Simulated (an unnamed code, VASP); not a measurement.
**CdTe: VASP beside the unnamed code**

```
Cd Te
1.0
     0.00000    3.27990    3.27990
     3.27990    0.00000    3.27990
     3.27990    3.27990    0.00000
Cd Te
1 1
Cartesian
  0.0000 0.0000 0.0000
  1.6400 1.6400 1.6400
```

Alike in both runs: task single point; functional r2SCAN0; k mesh 4 × 4 × 4; no spin polarisation.

```csv
,VASP,unnamed code
version,VASP 6.6.1,unnamed code
potentials or method,"VASP PAW PBE potentials, release 64 (Cd, Te)","plane waves, PAW"
plane-wave cutoff (eV),520,500
occupations,"gaussian, width 0.01 eV",fixed
valence electrons in the cell,18,36
```

VASP gave:

| Quantity | Value |
| --- | --- |
| gap on the k mesh at the Fermi level (eV) | 2.43 |
| pressure (GPa) | -0.5 |

**Question.** Estimate the unnamed code's values.

**Answer.** gap on the k mesh at the Fermi level (eV): 2.46; pressure (GPa): -0.4.

VASP's potentials were made for PBE, not for r2SCAN0. VASP's potentials hold 18 valence electrons a cell and the unnamed code's 36, so a difference there can come from the potentials and not from the codes. The unnamed code's warnings: stress exchange threshold loose, stress scf threshold loose.

Neither program's run includes spin-orbit coupling.

Time and hardware:

|  | VASP | unnamed code |
| --- | --- | --- |
| wall time | not given | 32 s |
| run on | 1 core | 2 threads |
| processor | Intel Xeon Platinum 8488C (Sapphire Rapids) | Intel Xeon 6975P-C (Granite Rapids) |
| launch command | `mpirun -np 1 vasp_std > vasp.out` | `dft run input.yaml --threads 2 --pin off --max-ram 4608MiB --backend cpu --events-out ev --progress --plain --runs-dir out` |

Each run was timed once on a host shared with other jobs, which can slow it. A time includes anything else that the run computed. The unnamed code was a development build.
